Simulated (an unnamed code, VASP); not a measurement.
Two plane-wave programs on Zr

```xyz
4
Lattice="3.1981 0.0000 0.0000 -1.5991 2.7697 0.0000 0.0000 0.0000 10.3400" Properties=species:S:1:pos:R:3 pbc="T T T"
Zr    1.5991    2.7697    0.0000
Zr    0.0000    0.0000    5.1700
Zr    0.0000    1.8464    2.5850
Zr    1.5991    0.9232    7.7550
```

Alike in both runs: task single point; functional revPBE; k mesh 13 × 13 × 4; occupations fermi-dirac, width 0.1 eV; no spin polarisation.

|  | VASP | unnamed code |
| --- | --- | --- |
| version | VASP 6.6.1 | unnamed code |
| potentials or method | VASP PAW PBE potentials, release 64 (Zr_sv) | plane waves (420 eV) with PAW, scalar-relativistic |
| plane-wave cutoff (eV) | 520 | 420 |
| valence electrons in the cell | 48 | 48 |

|  | VASP | unnamed code | unnamed code less VASP |
| --- | --- | --- | --- |
| pressure (GPa) | 3.8 | 3.9 | +0.01 |
| traceless stress, the component that is largest in VASP (GPa) | 0.13 | 0.14 | +0.008 |

VASP's potentials were made for PBE, not for revPBE. With one functional, cell and mesh, what is left measures potentials, basis and numerics.
